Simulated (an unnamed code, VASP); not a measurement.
# One calculation of HfN, two programs

```
Hf N
1.0
     0.00000    2.18836    2.40720
     2.18836    0.00000    2.40720
     2.18836    2.18836    0.00000
Hf N
1 1
Cartesian
  0.0000 0.0000 0.0000
  2.1884 2.1884 2.4072
```

Alike in both runs: task single point; functional r2SCAN; k mesh 20 × 20 × 20; occupations gaussian, width 0.15 eV; no spin polarisation.

|  | VASP | unnamed code |
| --- | --- | --- |
| version | VASP 6.6.1 | unnamed code |
| potentials or method | VASP PAW PBE potentials, release 64 (Hf_pv, N) | scalar-relativistic, plane waves, PAW |
| plane-wave cutoff (eV) | 520 | 500 |
| valence electrons in the cell | 15 | 31 |

```tsv
	VASP	unnamed code	unnamed code less VASP
gap on the k mesh at the Fermi level (eV)	none	none	-
pressure (GPa)	4.4	7.0	+2.57
traceless stress, the component that is largest in VASP (GPa)	-27.79	-28.31	-0.521
```

VASP's potentials were made for PBE, not for r2SCAN. A gap of «none» marks a metal or a gap that the smearing closes. VASP's potentials hold 15 valence electrons a cell and the unnamed code's 31, so a difference there can come from the potentials and not from the codes.

Neither program's run includes spin-orbit coupling.

Cost of the runs:

- unnamed code: 31 s of wall time on 1 thread of an AMD EPYC 7R43 (Zen 3), started by `dft run input.yaml --threads 1 --pin off --max-ram 2560MiB --backend cpu --events-out ev --progress --plain --runs-dir out`.

Each time is that of a single run on a host shared with other jobs, which can slow it. A time includes anything else that the run computed. The unnamed code was a development build. These times show the scale of the cost.
